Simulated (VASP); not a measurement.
# In3Sb2As (P3m1) in VASP: relaxation of cell and atoms with r2SCAN

Aim: the relaxation of cell and atoms of In3Sb2As with r2SCAN.

Program: VASP 6.6.1. These are calculated values, not measurements. Logs are shortened: lines on timing, memory, paths and dates and some standing lists are left out, and cuts for length are marked.

## Step 1: The cell of the first run

Symmetry: P3m1, No. 156, trigonal system. The conventional cell has a = 4.593 Å, b = 4.593 Å, c = 11.237 Å, α = 90.00°, β = 90.00°, γ = 120.00°. Within 3.5 Å of As (site symmetry 3m) lie 4 In at 2.68 to 2.76 Å. Within 3.7 Å of Sb (site symmetry 3m) lie 4 In at 2.84 to 2.88 Å. Sb (site symmetry 3m) has 4 In at 2.84 to 2.86 Å within 3.7 Å. Within 3.6 Å of In (site symmetry 3m) lie 3 As at 2.76 Å and 1 Sb at 2.88 Å. In (site symmetry 3m) has 4 Sb at 2.84 to 2.86 Å within 3.7 Å. Within 3.5 Å of In (site symmetry 3m) lie 1 As at 2.68 Å and 3 Sb at 2.84 Å.

## Step 2: Relaxation of cell and atoms, r2SCAN

The input, POSCAR:

```
In3Sb2As
1.0
    4.5927773478      0.0000000000      0.0000000000
   -2.2963886739      3.9774618571      0.0000000000
    0.0000000000      0.0000000000     11.2367842569
As Sb In
1 2 3
Direct
    0.0000000000      0.0000000000      0.0010290362
    0.3333333333      0.6666666667      0.3268552106
    0.6666666667      0.3333333333      0.6717625525
    0.3333333333      0.6666666667      0.0705662140
    0.6666666667      0.3333333333      0.4172323636
    0.0000000000      0.0000000000      0.7625546231
```

The input, INCAR.step1:

```
ALGO = Normal ; EDIFF = 1E-4
ENCUT = 600 ; GGA = PE
ISMEAR = -1 ; LASPH = True
LCHARG = False ; LREAL = False
LWAVE = True ; NELM = 60
PREC = Accurate ; SIGMA = 0.02
```

The input, INCAR.step2:

```
ALGO = Normal ; EDIFF = 1E-6
EDIFFG = -0.005 ; ENCUT = 600
IBRION = 2 ; ISIF = 3
ISMEAR = -1 ; ISTART = 1
LASPH = True ; LCHARG = False
LMIXTAU = True ; LREAL = False
LWAVE = False ; METAGGA = R2SCAN
NELM = 60 ; NSW = 80
PREC = Accurate ; SIGMA = 0.02
```

The input, KPOINTS:

```
k-points
0
Gamma
  6 6 2
```

Potentials or basis: VASP PAW PBE potentials, release 64 (As, Sb, In_d).

On the command line:

```sh
$ cat potpaw_PBE.64/As/POTCAR potpaw_PBE.64/Sb/POTCAR potpaw_PBE.64/In_d/POTCAR > POTCAR
$ cp INCAR.step1 INCAR
$ mpirun -np 1 vasp_std > vasp.out
$ cp INCAR.step2 INCAR
$ mpirun -np 1 vasp_std > vasp.out
```

OUTCAR:

```text
EDIFF = 1E-6
   EDIFFG = -0.005
   ENCUT = 600
   IBRION = 2
   ISIF = 3
   ISMEAR = -1
   ISTART = 1
   LASPH = True
   LREAL = False
   METAGGA = R2SCAN
   NELM = 60
   NSW = 80
   PREC = Accurate

 ion  position               nearest neighbor table
   1  0.000  0.000  0.001-   6 2.68   4 2.76   4 2.76   4 2.76
   2  0.333  0.667  0.327-   5 2.84   5 2.84   5 2.84   4 2.88
   3  0.667  0.333  0.672-   6 2.84   6 2.84   6 2.84   5 2.86
   4  0.333  0.667  0.071-   1 2.76   1 2.76   1 2.76   2 2.88
   5  0.667  0.333  0.417-   2 2.84   2 2.84   2 2.84   3 2.86
   6  0.000  0.000  0.763-   1 2.68   3 2.84   3 2.84   3 2.84

  LATTYP: Found a hexagonal cell.
 ALAT       =     4.5927773478
 C/A-ratio  =     2.4466207277

  Lattice vectors:

 A1 = (   4.5927773478,   0.0000000000,   0.0000000000)
 A2 = (  -2.2963886739,   3.9774618571,   0.0000000000)
 A3 = (   0.0000000000,   0.0000000000,  11.2367842569)

Analysis of symmetry for initial positions (statically):
=====================================================================
 Subroutine PRICEL returns:
 Original cell was already a primitive cell.

 Routine SETGRP: Setting up the symmetry group for a
 hexagonal supercell.

 Subroutine GETGRP returns: Found  6 space group operations
 (whereof  6 operations were pure point group operations)
 out of a pool of 24 trial point group operations.

The static configuration has the point symmetry C_3v.

Analysis of symmetry for dynamics (positions and initial velocities):
=====================================================================
 Subroutine PRICEL returns:
 Original cell was already a primitive cell.

 Routine SETGRP: Setting up the symmetry group for a
 hexagonal supercell.

 Subroutine GETGRP returns: Found  6 space group operations
 (whereof  6 operations were pure point group operations)
 out of a pool of 24 trial point group operations.

The dynamic configuration has the point symmetry C_3v.

 Subroutine INISYM returns: Found  6 space group operations
 (whereof  6 operations are pure point group operations),
 and found     1 'primitive' translations

----------------------------------------------------------------------------------------

                                     Primitive cell

  volume of cell :     205.2690

  direct lattice vectors                    reciprocal lattice vectors
     4.592777348  0.000000000  0.000000000     0.217733176  0.125708308  0.000000000
    -2.296388674  3.977461857  0.000000000     0.000000000  0.251416616  0.000000000
     0.000000000  0.000000000 11.236784257     0.000000000  0.000000000  0.088993432

  length of vectors
     4.592777348  4.592777348 11.236784257     0.251416616  0.251416616  0.088993432

  position of ions in fractional coordinates (direct lattice)
     0.000000000  0.000000000  0.001029036
     0.333333333  0.666666667  0.326855211
     0.666666667  0.333333333  0.671762552
     0.333333333  0.666666667  0.070566214
     0.666666667  0.333333333  0.417232364
     0.000000000  0.000000000  0.762554623

  ion indices of the primitive-cell ions
   primitive index   ion index
                 1           1
                 2           2
                 3           3
                 4           4
                 5           5
                 6           6

----------------------------------------------------------------------------------------

 KPOINTS: k-points

Automatic generation of k-mesh.
 Grid dimensions read from file:
 generate k-points for:    6    6    2

 Generating k-lattice:

  Cartesian coordinates                     Fractional coordinates (reciprocal lattice)
     0.036288863  0.020951385  0.000000000     0.166666667  0.000000000  0.000000000
     0.000000000  0.041902769  0.000000000     0.000000000  0.166666667  0.000000000
     0.000000000  0.000000000  0.044496716     0.000000000  0.000000000  0.500000000

  Length of vectors
     0.041902769  0.041902769  0.044496716

  Shift w.r.t. Gamma in fractional coordinates (k-lattice)
     0.000000000  0.000000000  0.000000000

 Subroutine IBZKPT returns following result:
 ===========================================

 Found     14 irreducible k-points:

 Following reciprocal coordinates:
            Coordinates               Weight
  0.000000  0.000000  0.000000      1.000000
  0.166667  0.000000  0.000000      6.000000
  0.333333  0.000000  0.000000      6.000000
  0.500000 -0.000000  0.000000      3.000000
  0.166667  0.166667  0.000000      6.000000
  0.333333  0.166667  0.000000     12.000000
  0.333333  0.333333  0.000000      2.000000
  0.000000  0.000000  0.500000      1.000000
  0.166667  0.000000  0.500000      6.000000
  0.333333  0.000000  0.500000      6.000000
  0.500000 -0.000000  0.500000      3.000000
  0.166667  0.166667  0.500000      6.000000
  0.333333  0.166667  0.500000     12.000000
  0.333333  0.333333  0.500000      2.000000
   k-points           NKPTS =     14   k-points in BZ     NKDIM =     14   number of bands    NBANDS=     32
   number of dos      NEDOS =    301   number of ions     NIONS =      6
   total plane-waves  NPLWV = 144000
   dimension x,y,z NGX =    40 NGY =   40 NGZ =   90
   dimension x,y,z NGXF=    80 NGYF=   80 NGZF=  180
   ions per type =               1   2   3
   NGX,Y,Z   is equivalent  to a cutoff of  14.48, 14.48, 13.32 a.u.
   NGXF,Y,Z  is equivalent  to a cutoff of  28.96, 28.96, 26.63 a.u.
 SYSTEM =  unknown system
   PREC   = accura    normal or accurate (medium, high low for compatibility)
   ISTART =      1    job   : 0-new  1-cont  2-samecut
   ICHARG =      0    charge: 1-file 2-atom 10-const
   ISPIN  =      1    spin polarized calculation?
   LNONCOLLINEAR =      F non collinear calculations
   LSORBIT =      F    spin-orbit coupling
   LASPH  =      T    aspherical Exc in radial PAW
   ENCUT  =  600.0 eV  44.10 Ry    6.64 a.u.   9.17  9.17 22.44*2*pi/ulx,y,z
   NELM   =     60;   NELMIN=  2; NELMDL=  0     # of ELM steps
   EDIFF  = 0.1E-05   stopping-criterion for ELM
   LREAL  =      F    real-space projection
   EDIFFG = -.5E-02   stopping-criterion for IOM
   NSW    =     80    number of steps for IOM
   IBRION =      2    ionic relax: 0-MD 1-quasi-New 2-CG
   NFREE  =      1    steps in history (QN), initial steepest desc. (CG)
   ISIF   =      3    stress and relaxation
   ISYM   =      2    0-nonsym 1-usesym 2-fastsym
   POTIM  = 0.5000    time-step for ionic-motion
   TEBEG  =    0.0;   TEEND  =   0.0 temperature during run
   PSTRESS=    0.0 pullay stress
   NELECT =      54.0000    total number of electrons
   NUPDOWN=      -1.0000    fix difference up-down
   EMIN   =  10.00;   EMAX   =-10.00  energy-range for DOS
   EFERMI =   0.00;   METHOD = LEGACY
   ISMEAR =    -1;   SIGMA  =   0.02  broadening in eV -4-tet -1-fermi 0-gaus
   EFERMI_NEDOS =   21; number of points for ismear=-14 and -15
   IALGO  =     38    algorithm
   IMIX   =      4    mixing-type and parameters
     AMIX     =   0.40;   BMIX     =  1.00
     AMIX_MAG =   1.60;   BMIX_MAG =  1.00
  volume/ion in A,a.u.               =      34.21       230.87
  Fermi-wavevector in a.u.,A,eV,Ry     =   1.048975  1.982274 14.971137  1.100348
  Thomas-Fermi vector in A             =   2.183918
   LORBIT       =      0    0 simple, 1 ext, 2 COOP (PROOUT), +10 PAW based schemes
   METAGGA = R2SCAN    functional components
   LHFCALC =     F    Hartree Fock is set to
   AEXX    =    0.0000 exact exchange contribution
   IVDW    =     0    specifies the selected vdW correction
   LEPSILON=     F    determine dielectric tensor
   LRPA    =     F    only Hartree local field effects (RPA)
 conjugate gradient relaxation of ions
 non-spin polarized calculation
  energy-cutoff  :      600.00
  volume of cell :      205.27
 maximum number of plane-waves:      6903
 NGX is ok and might be reduce to    40
   NGX = 19   NGY = 19   NGZ = 45

--------------------------------------- Ionic step        1  -------------------------------------------

 number of electron      54.0000004 magnetization

 Free energy of the ion-electron system (eV)
  ---------------------------------------------------
  ext. energy  EPLUGINS =         0.00000000
  ---------------------------------------------------
  free energy    TOTEN  =      -135.39363840 eV

  energy without entropy =     -135.39286423  energy(sigma->0) =     -135.39325131

------------------------ aborting loop because EDIFF is reached ----------------------------------------

  FORCE on cell =-STRESS in cart. coord.  units (eV):
  Direction    XX          YY          ZZ          XY          YZ          ZX
  --------------------------------------------------------------------------------------
  -------------------------------------------------------------------------------------
  Total       -2.0208404     -2.0208404     -2.0382841     -0.0000000      0.0000000      0.0000000
  in kB      -15.7731759    -15.7731759    -15.9093285     -0.0000000      0.0000000      0.0000000
  external PRESSURE =     -15.8185601 kB  Pullay stress =       0.0000000 kB
[... 265 lines left out ...]
  energy  without entropy=     -135.4302720000  energy(sigma->0) =     -135.43065840

--------------------------------------- Ionic step        8  -------------------------------------------

 number of electron      54.0000001 magnetization

 Free energy of the ion-electron system (eV)
  ---------------------------------------------------
  ext. energy  EPLUGINS =         0.00000000
  ---------------------------------------------------
  free energy    TOTEN  =      -135.43107141 eV

  energy without entropy =     -135.43029867  energy(sigma->0) =     -135.43068504

 E-fermi :   4.5081     XC(G=0):  -9.2101

 val. band max:        4.5080678218   @ k =   0.0000   0.0000   0.0000
 cond. band min:       4.7624834891   @ k =   0.0000   0.0000   0.5000
 fundamental gap:      0.2544156673
 Fermi energy:         4.5080855355

 k-point     1 :       0.0000    0.0000    0.0000
  band No.  band energies     occupation
      1     -10.7582      2.00000
      2     -10.6881      2.00000
      3     -10.6881      2.00000
      4     -10.6115      2.00000
      5     -10.6115      2.00000
      6     -10.5678      2.00000
[... 512 lines left out ...]
  FREE ENERGIE OF THE ION-ELECTRON SYSTEM (eV)
  ---------------------------------------------------
  free  energy   TOTEN  =      -135.4310714115 eV

  energy  without entropy=     -135.4302986716  energy(sigma->0) =     -135.43068504

 reached required accuracy - stopping structural energy minimisation
```

Run time: 23 min. Hardware: 1 thread of Intel Xeon 6975P-C (Granite Rapids), shared host; peak memory 0.51 GiB.

What came out:

| Item | Value |
| --- | --- |
| Free energy | -135.4311 eV |
| Relaxed volume | 33.00 Å³/atom |
| Relaxed cell | a = 4.537 Å, b = 4.537 Å, c = 11.106 Å, α = 90.00°, β = 90.00°, γ = 120.00° |
| Space group after relaxing (to 0.1 Å) | P3m1 (No. 156) |
| Energy gained by relaxing | 6.2 meV/atom |
| Ionic steps | 8 |
| Pressure after relaxing | 0.0 GPa |
| Largest force after relaxing | 0.003 eV/Å |
| Band gap on the k mesh | zero (filled and empty bands touch) |

Forces on the atoms (eV/Å):
```
As   0.000  0.000 -0.002
Sb   0.000  0.000 -0.003
Sb   0.000  0.000 -0.001
In   0.000  0.000  0.000
In   0.000  0.000  0.003
In   0.000  0.000  0.003
```

Step by step:
```
step  energy change (eV)  largest force (eV/Å)  pressure (GPa)  volume (Å³)
   1              0.0000                0.0695           -1.58       205.27
   2             -0.0322                0.0474            0.63       195.40
   3             -0.0374                0.0275            0.11       197.97
   4             -0.0373                0.0112           -0.11       198.42
   5             -0.0374                0.0121           -0.05       198.20
   6             -0.0374                0.0079           -0.05       198.18
   7             -0.0374                0.0072           -0.04       198.17
   8             -0.0374                0.0031           -0.01       198.03
```

Final structure:
```
CELL_PARAMETERS angstrom
4.53750 0.00000 0.00000
-2.26875 3.92959 0.00000
0.00000 0.00000 11.10612
ATOMIC_POSITIONS crystal
As 0.00000 0.00000 0.00089
Sb 0.33333 0.66667 0.32681
Sb 0.66667 0.33333 0.67184
In 0.33333 0.66667 0.07072
In 0.66667 0.33333 0.41725
In 0.00000 0.00000 0.76250
```

Levels at points of the mesh, in eV from the Fermi level:
| k point | band 24 | band 25 | band 26 | band 27 | band 28 | band 29 | band 30 | band 31 |
| --- | --- | --- | --- | --- | --- | --- | --- | --- |
| (0.00, 0.00, 0.00) | -0.66 | -0.54 | -0.17 | 0.00 | 0.00 | 0.96 | 1.34 | 3.39 |
| (0.50, 0.00, 0.00) | -2.31 | -2.25 | -1.59 | -1.33 | 1.42 | 1.63 | 1.94 | 2.12 |
| (0.00, 0.00, 0.50) | -0.48 | -0.48 | -0.18 | -0.18 | 0.25 | 1.32 | 1.57 | 3.66 |
| (0.50, 0.00, 0.50) | -2.38 | -1.93 | -1.13 | -1.05 | 0.71 | 1.67 | 2.00 | 2.83 |

Caveat: semilocal functionals underestimate gaps, and a narrow one can read as zero; the PAW data sets were made with another functional, which shifts forces and pressure a little; spin-orbit coupling is left out, which moves the levels of the heavy elements.

The gap in the log of VASP goes by the Fermi energy; the results here count the filled bands.